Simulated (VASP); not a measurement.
# Ir (P-1) in VASP: notebook

Ir is run at these levels: PBEsol; tasks: single point, relaxation of cell and atoms.

Program: VASP 6.6.1. These are calculated values, not measurements. Logs are shortened: lines on timing, memory, paths and dates and some standing lists are left out, and cuts for length are marked.

### 1 The cell of the first run

The typed cell holds 2 atoms: a = 2.483 Å, b = 2.623 Å, c = 4.598 Å, α = 94.33°, β = 86.88°, γ = 120.94°.

### 2 Single point, PBEsol (atoms moved at random and the cell strained at random)

INCAR

```
SYSTEM = Ir
  PREC = Accurate
  ENCUT = 520
  EDIFF = 1E-7
  ISMEAR = 0
  SIGMA = 0.15
  LREAL = .False.
  LASPH = .True.
  NELM = 60
  ALGO = Fast
  ISIF = 2
  LWAVE = .False.
  LCHARG = .False.
  GGA = PS
  NBANDS = 16
```

KPOINTS

```
Automatic mesh
0
Gamma
  12 12 8
  0 0 0
```

POSCAR

```
Ir
1.0
    2.4813367897     -0.0591678908      0.0713053273
   -1.2919092914      2.2801082307     -0.1030494659
    0.1155949592     -0.1261611322      4.5948059763
Ir
2
Direct
    0.6386852093      0.3623853337      0.7534614296
    0.3613147907      0.6376146663      0.2465385704
```

Potentials or basis: VASP PAW PBE potentials, release 64 (Ir).

Command:

```
$ cat potpaw_PBE.64/Ir/POTCAR > POTCAR
$ mpirun -np 1 vasp_std > vasp.out
```

OUTCAR:

```text
SYSTEM = Ir
   PREC = Accurate
   ENCUT = 520
   EDIFF = 1E-7
   ISMEAR = 0
   LREAL = .False.
   LASPH = .True.
   NELM = 60
   ISIF = 2
   GGA = PS

 ion  position               nearest neighbor table
   1  0.639  0.362  0.753-   2 2.50   2 2.71   2 2.76   2 2.77   2 2.78   2 2.89
   2  0.361  0.638  0.247-   1 2.50   1 2.71   1 2.76   1 2.77   1 2.78   1 2.89

  LATTYP: Found a triclinic cell.
 ALAT       =     2.6226975337
 B/A-ratio  =     0.9606855250
 C/A-ratio  =     1.7531533438
 COS(alpha) =     0.0249082146
 COS(beta)  =     0.0755021979
 COS(gamma) =     0.5342858828

  Lattice vectors:

 A1 = (  -1.2919092914,   2.2801082307,  -0.1030494659)
 A2 = (   1.1894274983,   2.2209403399,  -0.0317441386)
 A3 = (  -0.1155949592,   0.1261611322,  -4.5948059763)

Analysis of symmetry for initial positions (statically):
=====================================================================
 Subroutine PRICEL returns:
 Original cell was already a primitive cell.

 Routine SETGRP: Setting up the symmetry group for a
 triclinic supercell.

 Subroutine GETGRP returns: Found  2 space group operations
 (whereof  2 operations were pure point group operations)
 out of a pool of  2 trial point group operations.

The static configuration has the point symmetry S_2 .

Analysis of symmetry for dynamics (positions and initial velocities):
=====================================================================
 Subroutine PRICEL returns:
 Original cell was already a primitive cell.

 Routine SETGRP: Setting up the symmetry group for a
 triclinic supercell.

 Subroutine GETGRP returns: Found  2 space group operations
 (whereof  2 operations were pure point group operations)
 out of a pool of  2 trial point group operations.

The dynamic configuration has the point symmetry S_2 .

 Subroutine INISYM returns: Found  2 space group operations
 (whereof  2 operations are pure point group operations),
 and found     1 'primitive' translations

----------------------------------------------------------------------------------------

                                     Primitive cell

  volume of cell :      25.6062

  direct lattice vectors                    reciprocal lattice vectors
     2.481336790 -0.059167891  0.071305327     0.408638194  0.231356870 -0.003927972
    -1.291909291  2.280108231 -0.103049466     0.010265852  0.444932763  0.011958403
     0.115594959 -0.126161132  4.594805976    -0.006111290  0.006388323  0.217966199

  length of vectors
     2.483066160  2.622697534  4.597990951     0.469602602  0.445211809  0.218145416

  position of ions in fractional coordinates (direct lattice)
     0.638685209  0.362385334  0.753461430
     0.361314791  0.637614666  0.246538570

  ion indices of the primitive-cell ions
   primitive index   ion index
                 1           1
                 2           2

----------------------------------------------------------------------------------------

 KPOINTS: Automatic mesh

Automatic generation of k-mesh.
 Grid dimensions read from file:
 generate k-points for:   12   12    8

 Generating k-lattice:

  Cartesian coordinates                     Fractional coordinates (reciprocal lattice)
     0.034053183  0.019279739 -0.000327331     0.083333333 -0.000000000  0.000000000
     0.000855488  0.037077730  0.000996534     0.000000000  0.083333333 -0.000000000
    -0.000763911  0.000798540  0.027245775    -0.000000000  0.000000000  0.125000000

  Length of vectors
     0.039133550  0.037100984  0.027268177

  Shift w.r.t. Gamma in fractional coordinates (k-lattice)
     0.000000000  0.000000000  0.000000000

 Subroutine IBZKPT returns following result:
 ===========================================

 Found    580 irreducible k-points:

 Following reciprocal coordinates:
            Coordinates               Weight
  0.000000  0.000000  0.000000      1.000000
  0.083333 -0.000000  0.000000      2.000000
  0.166667 -0.000000  0.000000      2.000000
  0.250000 -0.000000  0.000000      2.000000
  0.333333 -0.000000  0.000000      2.000000
  0.416667 -0.000000  0.000000      2.000000
[... 16 lines left out ...]
  0.250000  0.166667 -0.000000      2.000000
  0.333333  0.166667  0.000000      2.000000
 [... further k-points ...]
   k-points           NKPTS =    580   k-points in BZ     NKDIM =    580   number of bands    NBANDS=     16
   number of dos      NEDOS =    301   number of ions     NIONS =      2
   total plane-waves  NPLWV =  12960
   dimension x,y,z NGX =    18 NGY =   20 NGZ =   36
   dimension x,y,z NGXF=    36 NGYF=   40 NGZF=   72
   ions per type =               2
   NGX,Y,Z   is equivalent  to a cutoff of  12.05, 12.68, 13.02 a.u.
   NGXF,Y,Z  is equivalent  to a cutoff of  24.10, 25.35, 26.03 a.u.
 SYSTEM =  Ir
   PREC   = accura    normal or accurate (medium, high low for compatibility)
   ISTART =      0    job   : 0-new  1-cont  2-samecut
   ICHARG =      2    charge: 1-file 2-atom 10-const
   ISPIN  =      1    spin polarized calculation?
   LNONCOLLINEAR =      F non collinear calculations
   LSORBIT =      F    spin-orbit coupling
   LASPH  =      T    aspherical Exc in radial PAW
   ENCUT  =  520.0 eV  38.22 Ry    6.18 a.u.   4.62  4.88  8.55*2*pi/ulx,y,z
   NELM   =     60;   NELMIN=  2; NELMDL= -5     # of ELM steps
   EDIFF  = 0.1E-06   stopping-criterion for ELM
   LREAL  =      F    real-space projection
   EDIFFG = 0.1E-05   stopping-criterion for IOM
   NSW    =      0    number of steps for IOM
   IBRION =     -1    ionic relax: 0-MD 1-quasi-New 2-CG
   NFREE  =      0    steps in history (QN), initial steepest desc. (CG)
   ISIF   =      2    stress and relaxation
   ISYM   =      2    0-nonsym 1-usesym 2-fastsym
   POTIM  = 0.5000    time-step for ionic-motion
   TEBEG  =    0.0;   TEEND  =   0.0 temperature during run
   PSTRESS=    0.0 pullay stress
   NELECT =      18.0000    total number of electrons
   NUPDOWN=      -1.0000    fix difference up-down
   EMIN   =  10.00;   EMAX   =-10.00  energy-range for DOS
   EFERMI =   0.00;   METHOD = LEGACY
   ISMEAR =     0;   SIGMA  =   0.15  broadening in eV -4-tet -1-fermi 0-gaus
   EFERMI_NEDOS =   21; number of points for ismear=-14 and -15
   IALGO  =     68    algorithm
   IMIX   =      4    mixing-type and parameters
     AMIX     =   0.40;   BMIX     =  1.00
     AMIX_MAG =   1.60;   BMIX_MAG =  1.00
  volume/ion in A,a.u.               =      12.80        86.40
  Fermi-wavevector in a.u.,A,eV,Ry     =   1.455630  2.750741 28.828804  2.118857
  Thomas-Fermi vector in A             =   2.572642
   LORBIT       =      0    0 simple, 1 ext, 2 COOP (PROOUT), +10 PAW based schemes
   GGA     = PS    functional components
   LHFCALC =     F    Hartree Fock is set to
   AEXX    =    0.0000 exact exchange contribution
   IVDW    =     0    specifies the selected vdW correction
   LEPSILON=     F    determine dielectric tensor
   LRPA    =     F    only Hartree local field effects (RPA)
 non-spin polarized calculation
 RMM-DIIS sequential band-by-band and
 Gauss-broadening in eV      SIGMA  =   0.15
  energy-cutoff  :      520.00
  volume of cell :       25.61
 maximum number of plane-waves:       703
   NGX =  9   NGY =  9   NGZ = 17

 number of electron      18.0000001 magnetization

 Free energy of the ion-electron system (eV)
  ---------------------------------------------------
  ext. energy  EPLUGINS =         0.00000000
  ---------------------------------------------------
  free energy    TOTEN  =       -18.39509783 eV

  energy without entropy =      -18.37128209  energy(sigma->0) =      -18.38318996

 E-fermi :  11.9863     XC(G=0): -14.6700

 val. band max:       11.9854338638   @ k =   0.3333  -0.0000   0.2500
 cond. band min:      11.9865700995   @ k =   0.2500   0.0833   0.3750
 fundamental gap:      0.0011362357
 Fermi energy:        11.9862728291

 k-point     1 :       0.0000    0.0000    0.0000
  band No.  band energies     occupation
      1      -0.2110      2.00000
      2       2.5865      2.00000
      3       6.0297      2.00000
      4       6.9041      2.00000
      5       7.3874      2.00000
      6       8.6840      2.00000
[... 8 lines left out ...]
     15      27.0868      0.00000
     16      28.9929      0.00000

 k-point     2 :       0.0833   -0.0000    0.0000
  band No.  band energies     occupation
      1       0.1484      2.00000
      2       2.9559      2.00000
      3       6.1882      2.00000
      4       7.2351      2.00000
      5       7.6830      2.00000
      6       8.3528      2.00000
[... 8 lines left out ...]
     15      27.8507      0.00000
     16      29.7373      0.00000

 k-point     3 :       0.1667   -0.0000    0.0000
  band No.  band energies     occupation
      1       1.1290      2.00000
      2       3.8795      2.00000
      3       6.4791      2.00000
      4       7.2064      2.00000
      5       7.6032      2.00000
      6       8.0040      2.00000
[... 8 lines left out ...]
     15      29.7447      0.00000
     16      31.2207      0.00000

 k-point     4 :       0.2500   -0.0000    0.0000
  band No.  band energies     occupation
      1       2.3778      2.00000
      2       4.4373      2.00000
      3       5.7094      2.00000
      4       6.8776      2.00000
      5       7.0075      2.00000
      6       8.6203      2.00000
[... 8 lines left out ...]
     15      28.4416      0.00000
     16      29.8301      0.00000
[... 324 lines left out ...]
 k-point    22 :       0.1667    0.1667    0.0000
  band No.  band energies     occupation
      1       3.0566      2.00000
      2       5.2024      2.00000
      3       5.2168      2.00000
      4       5.8889      2.00000
      5       6.6850      2.00000
      6       8.0821      2.00000
[... 8 lines left out ...]
     15      28.0070      0.00000
     16      29.6417      0.00000

 k-point    23 :       0.2500    0.1667   -0.0000
  band No.  band energies     occupation
      1       4.1097      2.00000
      2       4.5681      2.00000
      3       4.9961      2.00000
      4       6.2640      2.00000
      5       7.2769      2.00000
      6       7.7753      2.00000
[... 8 lines left out ...]
     15      24.4898      0.00000
     16      28.3567      0.00000

 k-point    24 :       0.3333    0.1667    0.0000
  band No.  band energies     occupation
      1       4.1228      2.00000
      2       4.2972      2.00000
      3       4.4917      2.00000
      4       7.0371      2.00000
      5       7.5769      2.00000
      6       8.2049      2.00000
[... 8 lines left out ...]
     15      22.5196      0.00000
     16      27.4587      0.00000

 [... further k-points ...]

------------------------ aborting loop because EDIFF is reached ----------------------------------------

  FORCE on cell =-STRESS in cart. coord.  units (eV):
  Direction    XX          YY          ZZ          XY          YZ          ZX
  --------------------------------------------------------------------------------------
  -------------------------------------------------------------------------------------
  Total       16.2054783      9.8376616      3.8585765      2.1825297      0.6354751     -1.2717643
  in kB     1013.9768014    615.5424967    241.4311386    136.5608845     39.7616808    -79.5742908
  external PRESSURE =     623.6501456 kB  Pullay stress =       0.0000000 kB

 VOLUME and BASIS-vectors are now :
 -----------------------------------------------------------------------------
  energy-cutoff  :      520.00
  volume of cell :       25.61
      direct lattice vectors                 reciprocal lattice vectors
     2.481336790 -0.059167891  0.071305327     0.408638194  0.231356870 -0.003927972
    -1.291909291  2.280108231 -0.103049466     0.010265852  0.444932763  0.011958403
     0.115594959 -0.126161132  4.594805976    -0.006111290  0.006388323  0.217966199

 POSITION                                       TOTAL-FORCE (eV/Angst)
 -----------------------------------------------------------------------------------
      1.20372      0.69343      3.47021         1.030679     -0.430831     -1.367222
      0.10130      1.40135      1.09285        -1.030679      0.430831      1.367222
 -----------------------------------------------------------------------------------
    total drift:                                0.000000     -0.000000      0.000000

  FREE ENERGIE OF THE ION-ELECTRON SYSTEM (eV)
  ---------------------------------------------------
  free  energy   TOTEN  =       -18.3950978273 eV

  energy  without entropy=      -18.3712820874  energy(sigma->0) =      -18.38318996
```

It took 4 min on 1 thread of Intel Xeon 6975P-C (Granite Rapids), shared host; peak memory 0.3 GiB.

Results:

```yaml
Free_energy: -18.3951 eV
Pressure: 62.4 GPa
Largest_force: 1.766 eV/Å
Band_gap_on_the_k_mesh: zero (bands 9 and 10 overlap by 4.22 eV)
```

Forces in eV/Å, atoms in the order of the input:
```
Ir   1.031 -0.431 -1.367
Ir  -1.031  0.431  1.367
```

Levels at points of the mesh, in eV from the Fermi level:
```
           k point  band 6  band 7  band 8  band 9  band 10  band 11  band 12  band 13
(0.00, 0.00, 0.00)   -3.30   -2.96   -1.99   -1.74    -0.66    -0.14     1.07     6.90
(0.50, 0.00, 0.00)   -3.04   -2.49    0.01    2.33     2.44     3.72     6.16     9.28
(0.00, 0.50, 0.00)   -2.97   -2.81    0.69    1.77     1.87     3.50     5.20     8.30
(0.50, 0.50, 0.00)   -3.52   -3.26    0.92    1.61     2.07     4.39     4.83     9.77
(0.00, 0.00, 0.50)   -4.85   -3.36   -3.31   -0.61    -0.59     0.06     0.54    12.46
(0.50, 0.00, 0.50)   -2.19   -0.93   -0.82    2.37     2.41     3.10     3.30     9.78
(0.00, 0.50, 0.50)   -2.00   -1.06   -0.90    1.69     1.98     2.69     2.75     8.37
(0.50, 0.50, 0.50)   -1.46   -0.36    0.26    1.34     1.46     2.01     2.28     9.46
```

Caveat: the cell differs from its parent crystal (atoms moved at random and the cell strained at random); the stress differs along the axes, from 24 to 101 GPa; the PAW data sets were made with another functional, which shifts forces and pressure a little; spin-orbit coupling is left out, which moves the levels of the heavy elements.

### 3 Relaxation of cell and atoms, PBEsol

INCAR

```
SYSTEM = Ir
  PREC = Accurate
  ENCUT = 600
  EDIFF = 1E-7
  ISMEAR = 0
  SIGMA = 0.15
  LREAL = .False.
  LASPH = .True.
  NELM = 80
  ALGO = Fast
  ISIF = 3
  LWAVE = .False.
  LCHARG = .False.
  GGA = PS
  IBRION = 2
  NSW = 100
  EDIFFG = -0.01
```

KPOINTS

```
regular mesh
0
Gamma
  12 12 8
  0 0 0
```

POSCAR is that of step 2.

Potentials or basis: VASP PAW PBE potentials, release 64 (Ir).

Command:

```
$ cat potpaw_PBE.64/Ir/POTCAR > POTCAR
$ mpirun -np 1 vasp_std > vasp.out
```

It took 52 min on 1 thread of Intel Xeon 6975P-C (Granite Rapids), shared host; peak memory 0.4 GiB.

Results (log left out):

- Free energy: -19.5095 eV
- Relaxed volume: 14.15 Å³/atom
- Relaxed cell: a = 2.719 Å, b = 2.719 Å, c = 4.420 Å, α = 90.03°, β = 89.97°, γ = 120.00°
- Space group after relaxing (to 0.1 Å): P6_3/mmc (No. 194)
- Pressure after relaxing: 0.0 GPa
- Largest force after relaxing: 0.006 eV/Å
- Band gap on the k mesh: zero (bands 9 and 10 overlap by 3.36 eV)

Forces in eV/Å, atoms in the order of the input:
```
Ir  -0.006  0.000 -0.003
Ir   0.006  0.000  0.003
```

Stress tensor (GPa, compression positive):
```
-0.01  0.04 -0.05
 0.04 -0.06  0.02
-0.05  0.02  0.07
```

Final structure:
```
Ir
1.0
     2.71861   -0.00051   -0.00130
    -1.35932    2.35502    0.00214
     0.00443   -0.00372    4.42034
Ir
2
Direct
  0.66685 0.33332 0.75002
  0.33315 0.66668 0.24998
```

Levels at points of the mesh, in eV from the Fermi level:
| k point | band 5 | band 6 | band 7 | band 8 | band 9 | band 10 | band 11 | band 12 | band 13 |
| --- | --- | --- | --- | --- | --- | --- | --- | --- | --- |
| (0.00, 0.00, 0.00) | -3.87 | -3.22 | -3.21 | -2.38 | -2.37 | -0.91 | 0.27 | 0.28 | 7.01 |
| (0.50, 0.00, 0.00) | -3.62 | -3.50 | -3.03 | 0.74 | 0.97 | 1.15 | 2.96 | 4.41 | 8.21 |
| (0.00, 0.50, 0.00) | -3.62 | -3.50 | -3.03 | 0.74 | 0.97 | 1.15 | 2.96 | 4.41 | 8.20 |
| (0.50, 0.50, 0.00) | -3.61 | -3.50 | -3.03 | 0.74 | 0.97 | 1.15 | 2.95 | 4.41 | 8.20 |
| (0.00, 0.00, 0.50) | -3.99 | -3.99 | -3.99 | -3.99 | -0.48 | -0.48 | -0.47 | -0.47 | 13.59 |
| (0.50, 0.00, 0.50) | -2.15 | -2.14 | -1.01 | -1.01 | 0.98 | 0.98 | 2.00 | 2.00 | 7.67 |
| (0.00, 0.50, 0.50) | -2.14 | -2.14 | -1.01 | -1.01 | 0.98 | 0.98 | 2.00 | 2.00 | 7.66 |
| (0.50, 0.50, 0.50) | -2.14 | -2.14 | -1.02 | -1.01 | 0.98 | 0.98 | 2.01 | 2.01 | 7.65 |

Caveat: the PAW data sets were made with another functional, which shifts forces and pressure a little; spin-orbit coupling is left out, which moves the levels of the heavy elements.
